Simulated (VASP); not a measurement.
**Cu: single point with B3LYP**

Crystal: Cu.

```xyz
1
Lattice="-0.0071 1.8622 1.8103 1.8404 -0.0325 1.8345 1.8166 1.8620 -0.0074" Properties=species:S:1:pos:R:3 pbc="T T T"
Cu    0.0000    0.0000    0.0000
```

```
Program             : VASP 6.6.1
Task                : single point
Functional          : B3LYP
Potentials or basis : VASP PAW PBE potentials, release 64 (Cu)
Cutoff              : 520 eV
k mesh              : 7 × 6 × 7
Occupations         : fermi-dirac, width 0.05 eV
Spin                : no spin polarisation
```

- Pressure: 0.2 GPa
- Band gap on the k mesh: zero (an odd number of electrons rules out a gap without spin polarisation)

Levels at points of the mesh, in eV from the Fermi level:
```
           k point  band 3  band 4  band 5  band 6  band 7  band 8  band 9  band 10
(0.00, 0.00, 0.00)   -4.03   -4.01   -3.39   -3.27   23.85   25.55   26.35    26.60
(0.00, 0.50, 0.00)   -4.07   -2.72   -2.67   -0.76    4.24   22.45   23.34    23.76
```

Run time: 100 min on 1 thread of Oxide Virtual Turin-like Processor (shared host), peak memory 0.12 GiB.

Caveat: the k points lie up to 0.48 Å⁻¹ apart, too coarse for converged energies and pressures of a metal; the PAW data sets were made with another functional, which shifts forces and pressure a little.
